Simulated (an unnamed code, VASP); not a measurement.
## CoH4 in VASP and in the unnamed code

```xyz
5
Lattice="3.8691 0.0000 0.0000 0.0000 3.8691 0.0000 0.0000 0.0000 3.0616" Properties=species:S:1:pos:R:3 pbc="T T T"
Co    0.0000    0.0000    0.0000
H     1.9346    1.9346    2.4733
H     1.9346    1.9346    0.5882
H     0.0000    1.9346    1.2369
H     1.9346    0.0000    1.8246
```

Alike in both runs: task relaxation of cell and atoms; functional PBE; k mesh 4 × 4 × 6; occupations gaussian, width 0.1 eV; collinear spin.

```csv
,VASP,unnamed code
version,VASP 6.6.1,unnamed code
potentials or method,"VASP PAW PBE potentials, release 64 (Co, H), cutoff 600 eV","scalar-relativistic, plane waves, PAW"
valence electrons in the cell,13,21
```

```csv
,VASP,unnamed code,unnamed code less VASP
"gap on the k mesh at the Fermi level, each at its own relaxed structure (eV)",none,none,-
net moment per atom (μB),0.24,0.24,0.000
size of the moment on the site where the two differ most (μB),1.13,1.08,-0.049
relaxed volume (Å³/atom),4.69,4.71,+0.016
relaxed cell length with the largest relative difference (Å),2.957,2.964,+0.0063
```

Site moments also hang on the region over which each program counts them. A gap of «none» marks a metal or a gap that the smearing closes. VASP's potentials hold 13 valence electrons a cell and the unnamed code's 21, so a difference there can come from the potentials and not from the codes.

The k mesh is coarse, so the values compare programs but aren't converged. Noted on VASP's run: the volume moved by over 15 %.

Cost of the runs:

- unnamed code: 55 s of wall time on 1 thread of an Arm Neoverse V2, started by `dft run input.yaml --threads 1 --pin off --max-ram 2560MiB --backend cpu --events-out ev --progress --plain --runs-dir out`.

Each run was timed once on a shared host, so it is rough. The unnamed code's time covers its whole relaxation, of 12 steps. The unnamed code was a development build. These times show the scale of the cost.
